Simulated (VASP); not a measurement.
Set up this calculation in VASP 6.6.1, as the native input.

| Quantity | Value |
| --- | --- |
| Task | single point |
| Functional | PBE |
| Potentials or basis | VASP PAW PBE potentials, release 64 (Sn_d, O) |
| Cutoff | 520 eV |
| k mesh | 6 × 6 × 8 |
| Occupations | gaussian, width 0.05 eV |
| Spin | no spin polarisation |
| Dipole correction | no |
| Further INCAR settings | ALGO = Normal; EDIFF = 1e-06; NBANDS = 35 |

The structure of SnO2 lies in POSCAR:

```
SnO2
1.0
    4.9639256357      0.0000000000      0.0000000000
    0.0000000000      4.9639396849      0.0000000000
    0.0000000000      0.0000000000      3.0627421172
Sn O
2 4
Direct
    0.5000000000      0.5000000000      0.5000000000
    0.0000000000      0.0000000000      0.0000000000
    0.2699560347      0.2700139271      0.0000000000
    0.7699560347      0.2299860729      0.5000000000
    0.2300439653      0.7700139271      0.5000000000
    0.7300439653      0.7299860729      0.0000000000
```

This cell differs from its parent crystal: atoms shifted along a free coordinate, c/a of the conventional cell at fixed volume 0.6170.

One way to write it, as run:

INCAR

```
ALGO = Normal
EDIFF = 1E-6
ENCUT = 520
GGA = PE
ISIF = 2
ISMEAR = 0
LASPH = True
LCHARG = False
LREAL = False
LWAVE = False
NBANDS = 35
NELM = 60
PREC = Accurate
SIGMA = 0.05
```

KPOINTS

```
k-points
0
Gamma
  6 6 8
```

Potentials or basis: VASP PAW PBE potentials, release 64 (Sn_d, O).

Run with:

```bash
$ cat potpaw_PBE.64/Sn_d/POTCAR potpaw_PBE.64/O/POTCAR > POTCAR
$ mpirun -np 1 vasp_std > vasp.out
```

Results of the run:

```yaml
Pressure: 6.3 GPa
Largest_force: 3.983 eV/Å
Band_gap_on_the_k_mesh: 0.11 eV (least direct gap 0.51 eV)
```

Caveat: the stress differs along the axes, from 3 to 12 GPa; semilocal functionals underestimate gaps, and a narrow one can read as zero; spin-orbit coupling is left out, which moves the levels of the heavy elements; forces of over 1 eV/Å act on the atoms, so gaps and moduli don't describe the material at rest.

It took 95 s on 1 thread of AMD EPYC 9R45 96-Core Processor (Zen 5) (shared host), peak memory 0.26 GiB.
